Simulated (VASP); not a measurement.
**Zn4SeS3: single point with PBE**

Zn4SeS3:

```
CELL_PARAMETERS angstrom
-2.75797 2.75797 5.51284
2.75797 -2.75797 5.51284
2.75797 2.75797 -5.51284
ATOMIC_POSITIONS crystal
Zn 0.37010 0.88640 0.00000
Zn 0.11360 0.11360 0.48371
Zn 0.88640 0.37010 0.00000
Zn 0.62990 0.62990 0.51629
Se 0.50000 0.50000 0.00000
S 0.75000 0.25000 0.50000
S 0.25000 0.75000 0.50000
S 0.00000 0.00000 0.00000
```

```yaml
Program: VASP 6.6.1
Task: single point
Functional: PBE
Potentials_or_basis: VASP PAW PBE potentials, release 64 (Zn, Se, S)
Cutoff: 520 eV
k_mesh: 8 × 8 × 8
Occupations: gaussian, width 0.02 eV
Spin: no spin polarisation
Dipole_correction: no
Further_INCAR_settings: ALGO = Normal; EDIFF = 1e-06; NBANDS = 46
```

| Quantity | Value |
| --- | --- |
| Pressure | 0.2 GPa |
| Largest force | 0.005 eV/Å |
| Band gap on the k mesh | 1.77 eV |

Forces on the atoms (eV/Å):
```
Zn   0.003 -0.003  0.002
Zn  -0.003 -0.003 -0.002
Zn  -0.003  0.003  0.002
Zn   0.003  0.003 -0.002
Se   0.000  0.000  0.000
S    0.000  0.000  0.000
S    0.000  0.000  0.000
S    0.000  0.000  0.000
```

Levels at points of the mesh, in eV from the valence-band top:
| k point | band 34 | band 35 | band 36 | band 37 | band 38 | band 39 |
| --- | --- | --- | --- | --- | --- | --- |
| (0.00, 0.00, 0.00) | 0.00 | 0.00 | 0.00 | 1.77 | 3.34 | 3.88 |
| (0.50, 0.00, 0.00) | -1.52 | -1.02 | -0.72 | 4.44 | 4.44 | 4.93 |
| (0.50, 0.50, 0.00) | -0.79 | -0.66 | -0.59 | 2.99 | 3.11 | 4.46 |
| (0.50, 0.50, 0.50) | -1.37 | -0.99 | -0.99 | 3.19 | 3.46 | 3.90 |

Wall time 15 min on 1 thread of AMD EPYC 9755 128-Core Processor, with other jobs on the host, peak memory 0.55 GiB.

A k mesh can miss the band edges.
